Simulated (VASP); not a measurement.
## Hf2H5: relaxation of cell and atoms with PBE

Hf2H5:

```
Hf H
1.0
    -2.26160    2.26160    3.63316
     2.26160   -2.26160    3.63316
     2.26160    2.26160   -3.63316
Hf H
2 5
Direct
  0.71060 0.71060 0.00000
  0.28940 0.28940 0.00000
  0.18217 0.68217 0.50000
  0.68217 0.18217 0.50000
  0.81783 0.31783 0.50000
  0.31783 0.81783 0.50000
  0.50000 0.50000 0.00000
```

The cell was generated, and may not be a known phase.

- Program: VASP 6.6.1
- Task: relaxation of cell and atoms
- Functional: PBE
- Potentials or basis: VASP PAW PBE potentials, release 64 (Hf_pv, H)
- Cutoff: 500 eV
- k mesh: 5 × 5 × 5
- Occupations: gaussian, width 0.2 eV
- Spin: no spin polarisation
- Dipole correction: no
- Further INCAR settings: ALGO = Normal; EDIFF = 1e-07; IBRION = 2; EDIFFG = -0.08; NSW = 36; ISIF = 3

```json
{"Relaxed volume": "10.37 Å³/atom", "Relaxed cell": "a = 5.457 Å, b = 5.457 Å, c = 5.457 Å, α = 137.77°, β = 137.77°, γ = 61.26°", "Space group after relaxing (to 0.1 Å)": "I4/mmm (No. 139)", "Energy gained by relaxing": "701.5 meV/atom", "Ionic steps": "17", "Pressure after relaxing": "0.1 GPa", "Largest force after relaxing": "0.023 eV/Å", "Band gap on the k mesh": "zero (an odd number of electrons rules out a gap without spin polarisation)"}
```

Forces on the atoms (eV/Å):
```
Hf   0.000  0.000  0.019
Hf   0.000  0.000 -0.019
H    0.000  0.000  0.023
H    0.000  0.000  0.023
H    0.000  0.000 -0.023
H    0.000  0.000 -0.023
H    0.000  0.000  0.000
```

Stress tensor (GPa, compression positive):
```
0.07 0.00 0.00
0.00 0.07 0.00
0.00 0.00 0.17
```

Step by step:
```csv
step,energy change (eV),largest force (eV/Å),pressure (GPa),volume (Å³)
1,0.0000,6.5060,2.82,74.33
2,-2.3522,1.9124,-8.12,75.77
3,-2.3714,1.6053,-8.16,75.66
4,-3.3681,1.8688,-0.30,70.12
5,-3.5657,1.9687,5.85,67.25
6,-4.3349,1.6380,1.97,69.07
7,-4.7254,0.3821,-2.81,71.57
8,-4.7272,0.4936,-2.54,71.40
9,-4.7986,0.2714,0.84,69.56
10,-4.8006,0.2712,1.52,69.21
11,-4.8457,0.2507,1.35,69.98
12,-4.8739,0.4071,1.23,71.42
13,-4.8960,0.1479,0.13,72.64
14,-4.8982,0.1243,-0.28,73.13
15,-4.9051,0.0872,-0.05,72.85
16,-4.9090,0.1159,0.30,72.43
17,-4.9103,0.0230,0.10,72.58
```

Final structure:
```
Hf H
1.0
    -1.96583    1.96583    4.69558
     1.96583   -1.96583    4.69558
     1.96583    1.96583   -4.69558
Hf H
2 5
Cartesian
  0.0000 0.0000 6.6162
  0.0000 0.0000 2.7750
  1.9658 0.0000 1.3784
  0.0000 1.9658 1.3784
  0.0000 1.9658 3.3172
  1.9658 0.0000 3.3172
  0.0000 0.0000 4.6956
```

Levels at points of the mesh, in eV from the Fermi level:
| k point | band 8 | band 9 | band 10 | band 11 | band 12 | band 13 | band 14 | band 15 | band 16 |
| --- | --- | --- | --- | --- | --- | --- | --- | --- | --- |
| (0.00, 0.00, 0.00) | -7.06 | -4.32 | -4.01 | -2.44 | -0.75 | 0.41 | 0.41 | 2.49 | 2.49 |

It took 7.6 min on 1 thread of Intel(R) Xeon(R) Processor (Emerald Rapids) (shared host), peak memory 0.22 GiB.

Caveat: spin-orbit coupling is left out, which moves the levels of the heavy elements; an odd number of electrons without spin polarisation forces a metal; a magnetic or distorted state may lie lower.
